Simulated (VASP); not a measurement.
# Si12HO24 (a cell with a defect) in VASP: single point with PBE

Aim: the single point of Si12HO24 (a cell with a defect) with PBE.

Program: VASP 6.6.1. These are calculated values, not measurements. Logs are shortened: lines on timing, memory, paths and dates and some standing lists are left out, and cuts for length are marked.

### Step 1. The cell of the first run

The cell holds a defect, 37 atoms: a = 7.454 Å, b = 7.454 Å, c = 8.695 Å, α = 90.00°, β = 90.00°, γ = 95.32°.

### Step 2. Single point, PBE, collinear spin (with an interstitial atom, then relaxed in part)

File INCAR:

```
SYSTEM = Si12HO24
PREC = Accurate
ENCUT = 520
EDIFF = 1E-6
ISMEAR = 0
SIGMA = 0.01
LREAL = Auto
LASPH = .True.
NELM = 200
ALGO = Normal
ISIF = 2
LWAVE = .False.
LCHARG = .False.
ISPIN = 2
MAGMOM = 0 0.143 0 0 0 0 0 0 0 0.143 0 0 0 0 0 0 0 0 0 0.143 0.143 0 0 0 0 0.143 0 0 0 0 0 0 0 0.143 0 0 0.143
LORBIT = 11
GGA = PE
NBANDS = 124
GGA_COMPAT = .False.
KPAR = 2
NCORE = 2
```

File KPOINTS:

```
Automatic mesh
0
Gamma
  2 2 2
  0.5 0.5 0.5
```

File POSCAR:

```
Si12HO24
1.0
    2.5100214671      4.3474847092     -5.5094745679
    2.5100214671      4.3474847092      5.5094745679
    7.5300644014     -4.3474847091      0.0000000000
Si O H
12 24 1
Direct
    0.7714050958      0.7593516471      1.0035409426
    0.0230830790      0.0057685800      0.4986345937
    0.2683406846      0.2625605810      0.9998209865
    0.5147849579      0.5139403373      0.5046504597
    0.0486055338      0.6992366951      0.2618635450
    0.2979005168      0.9545145654      0.7600533586
    0.5405043374      0.2051315771      0.2640994778
    0.7895092929      0.4507103771      0.7670063117
    0.9596272429      0.2804646064      0.2362494598
    0.2083667953      0.5398182790      0.7415759914
    0.4633234930      0.7887221694      0.2431602865
    0.7143285111      0.0316102261      0.7393840798
    0.7725199422      0.5595468670      0.9279457958
    0.0307884728      0.8067718481      0.4231062828
    0.2838438624      0.0688907858      0.9175547008
    0.5219400253      0.3185861080      0.4221591212
    0.2994822506      0.4244343542      0.8746464148
    0.5517184034      0.6746382274      0.3788935998
    0.8030051736      0.9153043826      0.8731743775
    0.0518569994      0.1586500626      0.3649095692
    0.9997782067      0.4639448559      0.7142565817
    0.2579160417      0.7069968113      0.2080641369
    0.5068910731      0.9542831953      0.7060278113
    0.7495012436      0.2087298831      0.2082451596
    0.0684302233      0.2635935684      0.0752798751
    0.3159111165      0.5218424608      0.5803772434
    0.5775626633      0.7747390231      0.0855695135
    0.8279177817      0.0130011962      0.5813915177
    0.9727900620      0.4906484286      0.2892257202
    0.2160203612      0.7491687959      0.7952414921
    0.4632757248      0.9976696531      0.2973902873
    0.7177148533      0.2406220654      0.7951290247
    0.9330227212      0.7903652803      0.1289657608
    0.1840182935      0.0428716316      0.6241590354
    0.4240359232      0.2938100804      0.1304216039
    0.6678344134      0.5428926940      0.6382213206
   -0.1621387055      0.3282514334      0.5021045608
```

Potentials or basis: VASP PAW PBE potentials, release 64 (Si, O, H).

The run is started by

```
$ cat potpaw_PBE.64/Si/POTCAR potpaw_PBE.64/O/POTCAR potpaw_PBE.64/H/POTCAR > POTCAR
$ mpirun -np 4 vasp_std > vasp.out
```

OUTCAR:

```text
SYSTEM = Si12HO24
   PREC = Accurate
   ENCUT = 520
   EDIFF = 1E-6
   ISMEAR = 0
   LREAL = Auto
   LASPH = .True.
   NELM = 200
   ISIF = 2
   ISPIN = 2
   LORBIT = 11
   GGA = PE

 ion  position               nearest neighbor table
   1  0.771  0.759  0.004-  27 1.62  19 1.63  33 1.63  13 1.63   8 3.10   5 3.11  12 3.12  11 3.12

   2  0.023  0.006  0.499-  34 1.63  14 1.63  20 1.63  28 1.63   5 3.09   6 3.11  12 3.13   9 3.13

   3  0.268  0.263  1.000-  15 1.62  35 1.62  17 1.63  25 1.63   9 3.10  10 3.11   7 3.12   6 3.12
[... 41 lines left out ...]
  35  0.424  0.294  0.130-   3 1.62   7 1.63
  36  0.668  0.543  0.638-   4 1.63   8 1.63
  37  0.838  0.328  0.502-

  LATTYP: Found a base centered orthorhombic cell.
 ALAT       =    10.0400858686
 B/A-ratio  =     1.0974955075
 C/A-ratio  =     0.8660254038

  Lattice vectors:

 A1 = (   2.5100214671,   4.3474847092,  -5.5094745679)
 A2 = (   2.5100214671,   4.3474847092,   5.5094745679)
 A3 = (   7.5300644014,  -4.3474847091,   0.0000000000)

Analysis of symmetry for initial positions (statically):
=====================================================================
 Subroutine PRICEL returns:
 Original cell was already a primitive cell.

 Routine SETGRP: Setting up the symmetry group for a
 base centered orthorhombic supercell.

 Subroutine GETGRP returns: Found  1 space group operations
 (whereof  1 operations were pure point group operations)
 out of a pool of  8 trial point group operations.

The static configuration has the point symmetry C_1 .

Analysis of symmetry for dynamics (positions and initial velocities):
=====================================================================
 Subroutine PRICEL returns:
 Original cell was already a primitive cell.

 Routine SETGRP: Setting up the symmetry group for a
 base centered orthorhombic supercell.

 Subroutine GETGRP returns: Found  1 space group operations
 (whereof  1 operations were pure point group operations)
 out of a pool of  8 trial point group operations.

The dynamic configuration has the point symmetry C_1 .

Analysis of structural, dynamic, and magnetic symmetry:
=====================================================================
 Subroutine PRICEL returns:
 Original cell was already a primitive cell.

 Routine SETGRP: Setting up the symmetry group for a
 base centered orthorhombic supercell.

 Subroutine GETGRP returns: Found  1 space group operations
 (whereof  1 operations were pure point group operations)
 out of a pool of  8 trial point group operations.

The overall configuration has the point symmetry C_1 .

 Subroutine INISYM returns: Found  1 space group operations
 (whereof  1 operations are pure point group operations),
 and found     1 'primitive' translations

----------------------------------------------------------------------------------------

                                     Primitive cell

  volume of cell :     480.9674

  direct lattice vectors                    reciprocal lattice vectors
     2.510021467  4.347484709 -5.509474568     0.049800371  0.086256773 -0.090752756
     2.510021467  4.347484709  5.509474568     0.049800371  0.086256773  0.090752756
     7.530064401 -4.347484709  0.000000000     0.099600742 -0.057504515  0.000000000

  length of vectors
     7.453532121  7.453532121  8.694969418     0.134745577  0.134745577  0.115009030

  position of ions in fractional coordinates (direct lattice)
     0.771405096  0.759351647  0.003540943
     0.023083079  0.005768580  0.498634594
     0.268340685  0.262560581  0.999820986
     0.514784958  0.513940337  0.504650460
     0.048605534  0.699236695  0.261863545
     0.297900517  0.954514565  0.760053359
[... 29 lines left out ...]
     0.667834413  0.542892694  0.638221321
     0.837861295  0.328251433  0.502104561

[... 67 lines left out ...]
            Coordinates               Weight
  0.250000  0.250000  0.250000      2.000000
 -0.250000 -0.250000  0.250000      2.000000
 -0.250000  0.250000  0.250000      2.000000
  0.250000 -0.250000  0.250000      2.000000
   k-points           NKPTS =      4   k-points in BZ     NKDIM =      4   number of bands    NBANDS=    124
   number of dos      NEDOS =    301   number of ions     NIONS =     37
   total plane-waves  NPLWV = 219520
   dimension x,y,z NGX =    56 NGY =   56 NGZ =   70
   dimension x,y,z NGXF=   112 NGYF=  112 NGZF=  140
   ions per type =              12  24   1
   NGX,Y,Z   is equivalent  to a cutoff of  12.49, 12.49, 13.38 a.u.
   NGXF,Y,Z  is equivalent  to a cutoff of  24.98, 24.98, 26.77 a.u.
 SYSTEM =  Si12HO24
   PREC   = accura    normal or accurate (medium, high low for compatibility)
   ISTART =      0    job   : 0-new  1-cont  2-samecut
   ICHARG =      2    charge: 1-file 2-atom 10-const
   ISPIN  =      2    spin polarized calculation?
   LNONCOLLINEAR =      F non collinear calculations
   LSORBIT =      F    spin-orbit coupling
   LASPH  =      T    aspherical Exc in radial PAW
   ENCUT  =  520.0 eV  38.22 Ry    6.18 a.u.  13.86 13.86 16.17*2*pi/ulx,y,z
   NELM   =    200;   NELMIN=  2; NELMDL= -5     # of ELM steps
   EDIFF  = 0.1E-05   stopping-criterion for ELM
   LREAL  =      T    real-space projection
   EDIFFG = 0.1E-04   stopping-criterion for IOM
   NSW    =      0    number of steps for IOM
   IBRION =     -1    ionic relax: 0-MD 1-quasi-New 2-CG
   NFREE  =      0    steps in history (QN), initial steepest desc. (CG)
   ISIF   =      2    stress and relaxation
   ISYM   =      2    0-nonsym 1-usesym 2-fastsym
   POTIM  = 0.5000    time-step for ionic-motion
   TEBEG  =    0.0;   TEEND  =   0.0 temperature during run
   PSTRESS=    0.0 pullay stress
   NELECT =     193.0000    total number of electrons
   NUPDOWN=      -1.0000    fix difference up-down
   EMIN   =  10.00;   EMAX   =-10.00  energy-range for DOS
   EFERMI =   0.00;   METHOD = LEGACY
   ISMEAR =     0;   SIGMA  =   0.01  broadening in eV -4-tet -1-fermi 0-gaus
   EFERMI_NEDOS =   21; number of points for ismear=-14 and -15
   IALGO  =     38    algorithm
   IMIX   =      4    mixing-type and parameters
     AMIX     =   0.40;   BMIX     =  1.00
     AMIX_MAG =   1.60;   BMIX_MAG =  1.00
  volume/ion in A,a.u.               =      13.00        87.72
  Fermi-wavevector in a.u.,A,eV,Ry     =   1.207504  2.281852 19.838203  1.458067
  Thomas-Fermi vector in A             =   2.343140
   LORBIT       =     11    0 simple, 1 ext, 2 COOP (PROOUT), +10 PAW based schemes
   GGA     = PE    functional components
   LHFCALC =     F    Hartree Fock is set to
   AEXX    =    0.0000 exact exchange contribution
   IVDW    =     0    specifies the selected vdW correction
   LEPSILON=     F    determine dielectric tensor
   LRPA    =     F    only Hartree local field effects (RPA)
 spin polarized calculation
 Gauss-broadening in eV      SIGMA  =   0.01
  energy-cutoff  :      520.00
  volume of cell :      480.97
 maximum number of plane-waves:     12951
   NGX = 27   NGY = 27   NGZ = 33

 number of electron     193.0000005 magnetization       0.9999997

 Free energy of the ion-electron system (eV)
  ---------------------------------------------------
  ext. energy  EPLUGINS =         0.00000000
  ---------------------------------------------------
  free energy    TOTEN  =      -285.32153111 eV

  energy without entropy =     -285.32153111  energy(sigma->0) =     -285.32153111

 E-fermi :   2.0573     XC(G=0):  -8.9574

 val. band max:        2.0034600299   @ k =  -0.2500   0.2500   0.2500
 cond. band min:       5.6097061414   @ k =  -0.2500   0.2500   0.2500
 fundamental gap:      3.6062461115
 Fermi energy:         2.0573227285

 spin component 1

 k-point     1 :       0.2500    0.2500    0.2500
  band No.  band energies     occupation
      1     -18.4185      1.00000
      2     -18.1376      1.00000
      3     -18.1128      1.00000
      4     -18.0683      1.00000
      5     -17.9731      1.00000
      6     -17.6810      1.00000
[... 433 lines left out ...]
    107       9.7147      0.00000
    108       9.8096      0.00000
 Fermi energy:         2.0573227285

 spin component 2

 k-point     1 :       0.2500    0.2500    0.2500
  band No.  band energies     occupation
      1     -18.4098      1.00000
      2     -18.1294      1.00000
      3     -18.1040      1.00000
      4     -18.0602      1.00000
      5     -17.9638      1.00000
      6     -17.6728      1.00000
[... 433 lines left out ...]
    107       9.7168      0.00000
    108       9.8510      0.00000
 [bands above 108 left out]

------------------------ aborting loop because EDIFF is reached ----------------------------------------

  FORCE on cell =-STRESS in cart. coord.  units (eV):
  Direction    XX          YY          ZZ          XY          YZ          ZX
  --------------------------------------------------------------------------------------
  -------------------------------------------------------------------------------------
  Total        1.5807242      1.9804381      2.0166594      0.3523382     -0.3149938      0.5824424
  in kB        5.2656382      6.5971474      6.7178062      1.1736934     -1.0492933      1.9402064
  external PRESSURE =       6.1935306 kB  Pullay stress =       0.0000000 kB

 VOLUME and BASIS-vectors are now :
 -----------------------------------------------------------------------------
  energy-cutoff  :      520.00
  volume of cell :      480.97
      direct lattice vectors                 reciprocal lattice vectors
     2.510021467  4.347484709 -5.509474568     0.049800371  0.086256773 -0.090752756
     2.510021467  4.347484709  5.509474568     0.049800371  0.086256773  0.090752756
     7.530064401 -4.347484709  0.000000000     0.099600742 -0.057504515  0.000000000

 POSITION                                       TOTAL-FORCE (eV/Angst)
 -----------------------------------------------------------------------------------
      3.86890      6.63955     -0.06641         0.005224      0.009577      0.003539
      3.82717     -2.04237     -0.09539         0.013359      0.015071      0.007949
      8.86129     -2.03862     -0.03185         0.004071      0.004722     -0.001993
      6.38217      2.27841     -0.00465         0.005641      0.014829     -0.010253
      3.84895      2.11278      3.58464         0.006222     -0.014387     -0.001923
      8.86684      2.14054      3.61760         0.008351     -0.018536     -0.004314
[... 29 lines left out ...]
      7.84480      2.48896     -0.68836        -0.006390     -0.008596     -0.003983
      6.70785      2.88677     -2.80768        -0.003655     -0.001088      0.002157
 -----------------------------------------------------------------------------------
    total drift:                               -0.002848     -0.003196     -0.004785

  FREE ENERGIE OF THE ION-ELECTRON SYSTEM (eV)
  ---------------------------------------------------
  free  energy   TOTEN  =      -285.3215311063 eV

  energy  without entropy=     -285.3215311063  energy(sigma->0) =     -285.32153111

 total charge

# of ion       s       p       d       tot
------------------------------------------
    1        0.637   0.979   0.000   1.616
    2        0.636   0.975   0.000   1.612
    3        0.637   0.979   0.000   1.616
    4        0.636   0.975   0.000   1.612
    5        0.638   0.981   0.000   1.618
    6        0.638   0.980   0.000   1.618
[... 29 lines left out ...]
   36        1.548   3.682   0.000   5.230
   37        0.406   0.002   0.000   0.409
--------------------------------------------------
tot         45.180 100.237   0.000 145.417

 magnetization (x)

# of ion       s       p       d       tot
------------------------------------------
    1        0.000   0.000   0.000   0.000
    2       -0.000  -0.000   0.000  -0.000
    3        0.000   0.000   0.000   0.000
    4       -0.000  -0.000   0.000  -0.000
    5        0.000   0.001   0.000   0.001
    6        0.000   0.000   0.000   0.000
[... 29 lines left out ...]
   36        0.001   0.022   0.000   0.023
   37        0.374   0.001   0.000   0.374
--------------------------------------------------
tot          0.386   0.129   0.000   0.515
```

Run time: 4.6 min. Hardware: 4 MPI ranks of Intel Xeon Platinum 8259CL at 2.50GHz (Skylake/Cascade Lake), shared host; peak memory 0.51 GiB.

Results:

* Free energy: -285.3215 eV
* Pressure: 0.6 GPa
* Largest force: 0.022 eV/Å
* Band gap on the k mesh: 3.61 eV
* Net moment: 1.00 μB per cell
* Site moments: Si +0.00, -0.00 (each value once); O +0.00, +0.02, +0.01 (each value once); H +0.37 μB
* Valence electrons inside the program's atomic spheres: Si 1.62, 1.61 (each value once); O 5.23, 5.24 (each value once); H 0.41

Forces in eV/Å, atoms in the order of the input:
```
Si   0.005  0.010  0.004
Si   0.013  0.015  0.008
Si   0.004  0.005 -0.002
Si   0.006  0.015 -0.010
Si   0.006 -0.014 -0.002
Si   0.008 -0.019 -0.004
Si   0.000 -0.004  0.001
Si   0.010  0.001 -0.001
Si  -0.003  0.005 -0.001
Si  -0.013 -0.010  0.008
Si  -0.019  0.001  0.003
Si  -0.010  0.000 -0.004
O    0.002  0.010  0.004
O   -0.002  0.008 -0.002
O    0.000  0.008  0.003
O    0.006  0.010  0.009
O   -0.011  0.001  0.002
O   -0.002 -0.004 -0.002
O   -0.008 -0.007  0.005
O   -0.003 -0.012  0.002
O    0.008 -0.008  0.004
O    0.005 -0.005  0.004
O    0.006  0.002 -0.002
O    0.005 -0.009  0.002
O    0.008  0.004 -0.002
O    0.005  0.005  0.000
O    0.007  0.005 -0.003
O    0.006  0.000  0.001
O   -0.009  0.004 -0.006
O   -0.009  0.007 -0.003
O   -0.004  0.006 -0.004
O   -0.012  0.003 -0.004
O    0.006 -0.006 -0.002
O   -0.002 -0.007 -0.003
O    0.002 -0.008 -0.003
O   -0.006 -0.009 -0.004
H   -0.004 -0.001  0.002
```

Stress tensor (GPa, compression positive):
```
 0.53  0.12  0.19
 0.12  0.66 -0.10
 0.19 -0.10  0.67
```

Caveat: the cell differs from its parent crystal (with an interstitial atom, then relaxed in part).
